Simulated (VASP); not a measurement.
Runs of VASP 6.6.1 on CsCl. The structure is that of space group Fm-3m (No. 225), or close to it. The cells are those of the table. 

```tsv
cell	gap on the mesh (eV)	pressure (GPa)
a = 5.176 Å, angles 60.0°, 2 atoms	4.55	(b)
a = 4.964 Å, angles 60.0°, 2 atoms	(a)	0.4
a = 4.893 Å, angles 60.0°, 2 atoms	5.01	1.0
a = 4.890 Å, angles 60.0°, 2 atoms	5.02	1.0
a = 4.989 Å, angles 60.0°, 2 atoms	4.86	(c)
```

Alike in all rows: task single point; level PBE; potentials or basis VASP PAW PBE potentials, release 64 (Cs_sv, Cl); no spin polarisation; k mesh 6 × 6 × 6; cutoff (eV) 500; smearing gaussian 0.02 eV.

Task: Estimate the missing entries.

Result: (a) 4.90; (b) -1.0; (c) 0.1.

Caveats: spin-orbit coupling is left out, which moves the levels of the heavy elements.

A k mesh can miss the band edges, and the runs leave out spin-orbit coupling on Cs.

Run times: 5 timed runs behind this (PBE single point; inputs of 2 atoms) needed 28 to 45 s of wall time each (median 34 s), on one MPI rank of Intel Xeon 8259CL. Launch command: `mpirun -np 1 vasp_std > vasp.out`. The hosts were shared with other jobs, which can slow a run.
